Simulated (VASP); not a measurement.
# W (Pm-3n) in VASP: a series of runs

Runs on W. Level: PBEsol. Tasks: single point, relaxation of cell and atoms.

Everything below comes from runs of VASP 6.6.1. Logs are shortened: lines on timing, memory, paths and dates and some standing lists are left out, and cuts for length are marked.

### 1 The cell of the first run

It takes space group Pm-3n (No. 223, cubic). Conventional cell: a = 5.083 Å, b = 5.083 Å, c = 5.083 Å, α = 90.00°, β = 90.00°, γ = 90.00°. Within 3.7 Å of W (site symmetry m-3) lie 12 W at 2.84 Å. Within 3.4 Å of W (site symmetry -4m2) lie 14 W at 2.54 to 3.11 Å.

### 2 Single point, PBEsol

File INCAR:

```
SYSTEM = W
PREC = Accurate
ENCUT = 500
EDIFF = 1E-6
ISMEAR = 0
SIGMA = 0.1
LREAL = .False.
LASPH = .True.
NELM = 120
ALGO = Normal
ISIF = 2
LWAVE = .False.
LCHARG = .True.
GGA = PS
LELF = .True.
LVHAR = .True.
NBANDS = 66
GGA_COMPAT = .False.
```

File KPOINTS:

```
Automatic mesh
0
Gamma
  4 4 4
  0 0 0
```

File POSCAR:

```
W
1.0
    5.0830000000      0.0000000000      0.0000000000
    0.0000000000      5.0830000000      0.0000000000
    0.0000000000      0.0000000000      5.0830000000
W
8
Direct
    0.0000000000      0.0000000000      0.0000000000
    0.5000000000      0.5000000000      0.5000000000
    0.0000000000      0.5000000000      0.2500000000
    0.0000000000      0.5000000000      0.7500000000
    0.2500000000      0.0000000000      0.5000000000
    0.7500000000      0.0000000000      0.5000000000
    0.5000000000      0.7500000000      0.0000000000
    0.5000000000      0.2500000000      0.0000000000
```

Potentials or basis: VASP PAW PBE potentials, release 64 (W_sv).

The run is started by

```sh
$ cat potpaw_PBE.64/W_sv/POTCAR > POTCAR
$ mpirun -np 1 vasp_std > vasp.out
```

OUTCAR:

```text
SYSTEM = W
   PREC = Accurate
   ENCUT = 500
   EDIFF = 1E-6
   ISMEAR = 0
   LREAL = .False.
   LASPH = .True.
   NELM = 120
   ISIF = 2
   GGA = PS

 ion  position               nearest neighbor table
   1  0.000  0.000  0.000-   3 2.84   4 2.84   5 2.84   6 2.84   7 2.84   8 2.84   5 2.84   6 2.84
                             3 2.84   4 2.84   7 2.84   8 2.84
   2  0.500  0.500  0.500-   3 2.84   4 2.84   5 2.84   6 2.84   7 2.84   8 2.84   7 2.84   8 2.84
                             5 2.84   6 2.84   3 2.84   4 2.84
   3  0.000  0.500  0.250-   4 2.54   4 2.54   1 2.84   2 2.84   1 2.84   2 2.84   8 3.11   5 3.11
                             6 3.11   5 3.11   6 3.11   7 3.11   7 3.11   8 3.11
   4  0.000  0.500  0.750-   3 2.54   3 2.54   1 2.84   2 2.84   1 2.84   2 2.84   8 3.11   5 3.11
                             6 3.11   5 3.11   6 3.11   7 3.11   7 3.11   8 3.11
   5  0.250  0.000  0.500-   6 2.54   6 2.54   1 2.84   1 2.84   2 2.84   2 2.84   8 3.11   4 3.11
                             7 3.11   8 3.11   3 3.11   3 3.11   4 3.11   7 3.11
   6  0.750  0.000  0.500-   5 2.54   5 2.54   1 2.84   1 2.84   2 2.84   2 2.84   8 3.11   4 3.11
                             7 3.11   8 3.11   3 3.11   3 3.11   4 3.11   7 3.11
   7  0.500  0.750  0.000-   8 2.54   8 2.54   1 2.84   2 2.84   2 2.84   1 2.84   3 3.11   4 3.11
                             5 3.11   6 3.11   5 3.11   6 3.11   3 3.11   4 3.11
   8  0.500  0.250  0.000-   7 2.54   7 2.54   1 2.84   2 2.84   2 2.84   1 2.84   3 3.11   4 3.11
                             5 3.11   6 3.11   5 3.11   6 3.11   3 3.11   4 3.11

  LATTYP: Found a simple cubic cell.
 ALAT       =     5.0830000000

  Lattice vectors:

 A1 = (   5.0830000000,   0.0000000000,   0.0000000000)
 A2 = (   0.0000000000,   5.0830000000,   0.0000000000)
 A3 = (   0.0000000000,   0.0000000000,   5.0830000000)

Analysis of symmetry for initial positions (statically):
=====================================================================
 Subroutine PRICEL returns:
 Original cell was already a primitive cell.

 Routine SETGRP: Setting up the symmetry group for a
 simple cubic supercell.

 Subroutine GETGRP returns: Found 48 space group operations
 (whereof 24 operations were pure point group operations)
 out of a pool of 48 trial point group operations.

The static configuration has the point symmetry T_h .
 The point group associated with its full space group is O_h .

Analysis of symmetry for dynamics (positions and initial velocities):
=====================================================================
 Subroutine PRICEL returns:
 Original cell was already a primitive cell.

 Routine SETGRP: Setting up the symmetry group for a
 simple cubic supercell.

 Subroutine GETGRP returns: Found 48 space group operations
 (whereof 24 operations were pure point group operations)
 out of a pool of 48 trial point group operations.

The dynamic configuration has the point symmetry T_h .
 The point group associated with its full space group is O_h .

 Subroutine INISYM returns: Found 48 space group operations
 (whereof 24 operations are pure point group operations),
 and found     1 'primitive' translations

----------------------------------------------------------------------------------------

                                     Primitive cell

  volume of cell :     131.3289

  direct lattice vectors                    reciprocal lattice vectors
     5.083000000  0.000000000  0.000000000     0.196734212  0.000000000  0.000000000
     0.000000000  5.083000000  0.000000000     0.000000000  0.196734212  0.000000000
     0.000000000  0.000000000  5.083000000     0.000000000  0.000000000  0.196734212

  length of vectors
     5.083000000  5.083000000  5.083000000     0.196734212  0.196734212  0.196734212

  position of ions in fractional coordinates (direct lattice)
     0.000000000  0.000000000  0.000000000
     0.500000000  0.500000000  0.500000000
     0.000000000  0.500000000  0.250000000
     0.000000000  0.500000000  0.750000000
     0.250000000  0.000000000  0.500000000
     0.750000000  0.000000000  0.500000000
     0.500000000  0.750000000  0.000000000
     0.500000000  0.250000000  0.000000000

  ion indices of the primitive-cell ions
   primitive index   ion index
                 1           1
                 2           2
                 3           3
                 4           4
                 5           5
                 6           6
                 7           7
                 8           8

----------------------------------------------------------------------------------------

 KPOINTS: Automatic mesh

Automatic generation of k-mesh.
 Grid dimensions read from file:
 generate k-points for:    4    4    4

 Generating k-lattice:

  Cartesian coordinates                     Fractional coordinates (reciprocal lattice)
     0.049183553  0.000000000  0.000000000     0.250000000  0.000000000  0.000000000
     0.000000000  0.049183553  0.000000000     0.000000000  0.250000000  0.000000000
     0.000000000  0.000000000  0.049183553     0.000000000  0.000000000  0.250000000

  Length of vectors
     0.049183553  0.049183553  0.049183553

  Shift w.r.t. Gamma in fractional coordinates (k-lattice)
     0.000000000  0.000000000  0.000000000

 Subroutine IBZKPT returns following result:
 ===========================================

 Found     10 irreducible k-points:

 Following reciprocal coordinates:
            Coordinates               Weight
  0.000000  0.000000  0.000000      1.000000
  0.250000  0.000000  0.000000      6.000000
  0.500000  0.000000  0.000000      3.000000
  0.250000  0.250000  0.000000     12.000000
  0.500000  0.250000  0.000000     12.000000
  0.500000  0.500000  0.000000      3.000000
  0.250000  0.250000  0.250000      8.000000
  0.500000  0.250000  0.250000     12.000000
  0.500000  0.500000  0.250000      6.000000
  0.500000  0.500000  0.500000      1.000000
   k-points           NKPTS =     10   k-points in BZ     NKDIM =     10   number of bands    NBANDS=     66
   number of dos      NEDOS =    301   number of ions     NIONS =      8
   total plane-waves  NPLWV =  64000
   dimension x,y,z NGX =    40 NGY =   40 NGZ =   40
   dimension x,y,z NGXF=    80 NGYF=   80 NGZF=   80
   ions per type =               8
   NGX,Y,Z   is equivalent  to a cutoff of  13.08, 13.08, 13.08 a.u.
   NGXF,Y,Z  is equivalent  to a cutoff of  26.17, 26.17, 26.17 a.u.
 SYSTEM =  W
   PREC   = accura    normal or accurate (medium, high low for compatibility)
   ISTART =      0    job   : 0-new  1-cont  2-samecut
   ICHARG =      2    charge: 1-file 2-atom 10-const
   ISPIN  =      1    spin polarized calculation?
   LNONCOLLINEAR =      F non collinear calculations
   LSORBIT =      F    spin-orbit coupling
   LASPH  =      T    aspherical Exc in radial PAW
   ENCUT  =  500.0 eV  36.75 Ry    6.06 a.u.   9.27  9.27  9.27*2*pi/ulx,y,z
   NELM   =    120;   NELMIN=  2; NELMDL= -5     # of ELM steps
   EDIFF  = 0.1E-05   stopping-criterion for ELM
   LREAL  =      F    real-space projection
   EDIFFG = 0.1E-04   stopping-criterion for IOM
   NSW    =      0    number of steps for IOM
   IBRION =     -1    ionic relax: 0-MD 1-quasi-New 2-CG
   NFREE  =      0    steps in history (QN), initial steepest desc. (CG)
   ISIF   =      2    stress and relaxation
   ISYM   =      2    0-nonsym 1-usesym 2-fastsym
   POTIM  = 0.5000    time-step for ionic-motion
   TEBEG  =    0.0;   TEEND  =   0.0 temperature during run
   PSTRESS=    0.0 pullay stress
   NELECT =     112.0000    total number of electrons
   NUPDOWN=      -1.0000    fix difference up-down
   EMIN   =  10.00;   EMAX   =-10.00  energy-range for DOS
   EFERMI =   0.00;   METHOD = LEGACY
   ISMEAR =     0;   SIGMA  =   0.10  broadening in eV -4-tet -1-fermi 0-gaus
   EFERMI_NEDOS =   21; number of points for ismear=-14 and -15
   IALGO  =     38    algorithm
   IMIX   =      4    mixing-type and parameters
     AMIX     =   0.40;   BMIX     =  1.00
     AMIX_MAG =   1.60;   BMIX_MAG =  1.00
  volume/ion in A,a.u.               =      16.42       110.78
  Fermi-wavevector in a.u.,A,eV,Ry     =   1.552485  2.933771 32.792891  2.410209
  Thomas-Fermi vector in A             =   2.656853
   LORBIT       =      0    0 simple, 1 ext, 2 COOP (PROOUT), +10 PAW based schemes
   GGA     = PS    functional components
   LHFCALC =     F    Hartree Fock is set to
   AEXX    =    0.0000 exact exchange contribution
   IVDW    =     0    specifies the selected vdW correction
   LEPSILON=     F    determine dielectric tensor
   LRPA    =     F    only Hartree local field effects (RPA)
 non-spin polarized calculation
 Gauss-broadening in eV      SIGMA  =   0.10
  energy-cutoff  :      500.00
  volume of cell :      131.33
 maximum number of plane-waves:      3362
 NGX is ok and might be reduce to    40

 number of electron     111.9999989 magnetization

 Free energy of the ion-electron system (eV)
  ---------------------------------------------------
  ext. energy  EPLUGINS =         0.00000000
  ---------------------------------------------------
  free energy    TOTEN  =      -109.61104365 eV

  energy without entropy =     -109.59657891  energy(sigma->0) =     -109.60381128

 E-fermi :  10.6983     XC(G=0): -13.5501

 val. band max:       10.6630720692   @ k =   0.2500   0.0000   0.0000
 cond. band min:      10.7015461808   @ k =   0.2500   0.0000   0.0000
 fundamental gap:      0.0384741116
 Fermi energy:        10.6982963686

 k-point     1 :       0.0000    0.0000    0.0000
  band No.  band energies     occupation
      1     -63.4942      2.00000
      2     -63.4527      2.00000
      3     -63.4527      2.00000
      4     -63.3188      2.00000
      5     -63.3188      2.00000
      6     -63.3188      2.00000
[... 58 lines left out ...]
     65      12.3606      0.00000
     66      13.4412      0.00000

 k-point     2 :       0.2500    0.0000    0.0000
  band No.  band energies     occupation
      1     -63.4837      2.00000
      2     -63.4564      2.00000
      3     -63.4371      2.00000
      4     -63.3405      2.00000
      5     -63.3188      2.00000
      6     -63.3188      2.00000
[... 610 lines left out ...]
     65      13.5081      0.00000
     66      13.5081      0.00000

------------------------ aborting loop because EDIFF is reached ----------------------------------------

  FORCE on cell =-STRESS in cart. coord.  units (eV):
  Direction    XX          YY          ZZ          XY          YZ          ZX
  --------------------------------------------------------------------------------------
  -------------------------------------------------------------------------------------
  Total       -7.1504279     -7.1504279     -7.1504279      0.0000000      0.0000000     -0.0000000
  in kB      -87.2332966    -87.2332966    -87.2332966      0.0000000      0.0000000     -0.0000000
  external PRESSURE =     -87.2332966 kB  Pullay stress =       0.0000000 kB

 VOLUME and BASIS-vectors are now :
 -----------------------------------------------------------------------------
  energy-cutoff  :      500.00
  volume of cell :      131.33
      direct lattice vectors                 reciprocal lattice vectors
     5.083000000  0.000000000  0.000000000     0.196734212  0.000000000  0.000000000
     0.000000000  5.083000000  0.000000000     0.000000000  0.196734212  0.000000000
     0.000000000  0.000000000  5.083000000     0.000000000  0.000000000  0.196734212

 POSITION                                       TOTAL-FORCE (eV/Angst)
 -----------------------------------------------------------------------------------
      0.00000      0.00000      0.00000        -0.000000     -0.000000      0.000000
      2.54150      2.54150      2.54150        -0.000000     -0.000000      0.000000
      0.00000      2.54150      1.27075         0.000000      0.000000      0.000000
      0.00000      2.54150      3.81225        -0.000000     -0.000000     -0.000000
      1.27075      0.00000      2.54150         0.000000      0.000000     -0.000000
      3.81225      0.00000      2.54150        -0.000000      0.000000      0.000000
      2.54150      3.81225      0.00000        -0.000000      0.000000     -0.000000
      2.54150      1.27075      0.00000         0.000000     -0.000000      0.000000
 -----------------------------------------------------------------------------------
    total drift:                               -0.000000     -0.000000      0.000000

  FREE ENERGIE OF THE ION-ELECTRON SYSTEM (eV)
  ---------------------------------------------------
  free  energy   TOTEN  =      -109.6110436457 eV

  energy  without entropy=     -109.5965789141  energy(sigma->0) =     -109.60381128
```

Wall time 77 s (1 thread of Intel Xeon (Emerald Rapids), shared host); peak memory 0.26 GiB.

What came out:

```
Free energy            : -109.6110 eV
Pressure               : -8.7 GPa
Band gap on the k mesh : zero (bands 56 and 57 overlap by 0.79 eV)
```

Levels at points of the mesh, in eV from the Fermi level:
```
           k point  band 52  band 53  band 54  band 55  band 56  band 57  band 58  band 59  band 60  band 61
(0.00, 0.00, 0.00)    -2.20    -1.60    -1.60    -0.58    -0.58    -0.58     1.45     1.45     1.45     1.49
(0.50, 0.00, 0.00)    -1.31    -1.25    -1.25    -1.07    -1.07     0.41     0.41     0.61     0.61     1.01
(0.50, 0.50, 0.00)    -1.81    -1.34    -1.05    -1.05     0.11     0.11     0.13     0.38     0.81     0.87
(0.50, 0.50, 0.50)    -1.55    -1.55    -1.55    -1.55    -1.55     1.16     1.16     1.16     1.16     1.16
```

Caveat: the cell stands under tension; the PAW data sets were made with another functional, which shifts forces and pressure a little; spin-orbit coupling is left out, which moves the levels of the heavy elements.

(Part 1 of 2 ends here.)

The gap in the log of VASP goes by the Fermi energy; the results here count the filled bands.